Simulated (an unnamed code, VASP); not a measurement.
**YAlC4N4: VASP beside the unnamed code**

```
Y Al C N
1.0
     3.46067   -3.43284    0.00000
     3.46067    3.43284    0.00000
    -2.77903    0.00000    7.41443
Y Al C N
1 1 4 4
Direct
  0.63339 0.63339 0.56972
  0.95924 0.95924 0.99066
  0.81116 0.21001 0.18654
  0.15743 0.77896 0.80462
  0.77896 0.15743 0.80462
  0.21001 0.81116 0.18654
  0.75687 0.34268 0.31763
  0.19346 0.65592 0.66104
  0.65592 0.19346 0.66104
  0.34268 0.75687 0.31763
```

Change from the starting cell: the structure that the rattled cell fell into.

Alike in both runs: task single point; functional PBE; k mesh 4 × 4 × 4; occupations gaussian, width 0.1 eV; no spin polarisation.

```csv
,VASP,unnamed code
version,VASP 6.6.1,unnamed code
potentials or method,"VASP PAW PBE potentials, release 64 (Y_sv, Al, C, N)","scalar-relativistic, plane waves, PAW"
plane-wave cutoff (eV),520,420
valence electrons in the cell,50,50
```

|  | VASP | unnamed code | unnamed code less VASP |
| --- | --- | --- | --- |
| gap on the k mesh at the Fermi level (eV) | 0.41 | 0.40 | -0.004 |
| least direct gap on the mesh (eV) | 0.44 | 0.44 | -0.001 |
| pressure (GPa) | 0.4 | 0.0 | -0.36 |
| traceless stress, the component that is largest in VASP (GPa) | 0.55 | 0.01 | -0.536 |
| rms of the force components (eV/Å) | 0.183 | 0.004 | -0.1799 |

Atom by atom the forces differ by 0.183 eV/Å (rms over components). One of these differences is far larger than is usual between the two programs; its cause wasn't traced.

Noted on VASP's run: the standard files for N, O and F lose accuracy on very short bonds.

Cost of the runs:

- unnamed code: 5.8 s of wall time on 1 thread of an Intel Xeon 6975P-C (Granite Rapids), started by `dft run input.yaml --threads 1 --pin off --max-ram 2560MiB --backend cpu --events-out ev --progress --plain --runs-dir out`.

Each time is that of a single run on a shared host, so it is rough. A run may also have computed things that aren't shown. The unnamed code was a development build.
